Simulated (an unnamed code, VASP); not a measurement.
## One calculation of NiO, two programs

```
Ni O
1.0
     0.00000    2.23228    2.23228
     2.23228    0.00000    2.23228
     2.23228    2.23228    0.00000
Ni O
1 1
Direct
  0.00000 0.00000 0.00000
  0.50000 0.50000 0.50000
```

Alike in both runs: task relaxation of cell and atoms; functional PBE; k mesh 16 × 16 × 16; occupations fermi-dirac, width 0.03 eV; collinear spin.

|  | VASP | unnamed code |
| --- | --- | --- |
| version | VASP 6.6.1 | unnamed code |
| potentials or method | VASP PAW PBE potentials, release 64 (Ni, O) | PAW with the unnamed code's default frozen-core files, scalar-relativistic |
| plane-wave cutoff (eV) | 600 | 420 |
| valence electrons in the cell | 16 | 24 |

VASP gave:

```
net moment per atom (μB)                                      : 0.88
size of the moment on the site where the two differ most (μB) : 0.27
relaxed volume (Å³/atom)                                      : 9.33
relaxed cell length with the largest relative difference (Å)  : 2.977
```

Task: What did the unnamed code give for the same quantities?

Result: net moment per atom (μB): 0.91; size of the moment on the site where the two differ most (μB): 0.30; relaxed volume (Å³/atom): 9.37; relaxed cell length with the largest relative difference (Å): 2.982.

Site moments also hang on the region over which each program counts them. VASP's potentials hold 16 valence electrons a cell and the unnamed code's 24, so a difference there can come from the potentials and not from the codes.

Noted on VASP's run: the volume moved by over 15 %.

How long it took:

|  | VASP | unnamed code |
| --- | --- | --- |
| wall time | not given | 46 s |
| run on | 1 core | 1 thread |
| processor | Intel Xeon 6975P-C (Granite Rapids) | not recorded |
| launch command | `mpirun -np 1 vasp_std > vasp.out` | `dft run input.yaml --threads 1 --pin off --max-ram 3072MiB --backend cpu --events-out ev --progress --plain --runs-dir out` |

Each time is that of a single run on a host shared with other jobs, which can slow it. The unnamed code's time covers its whole relaxation, of 8 steps. The unnamed code was a development build.
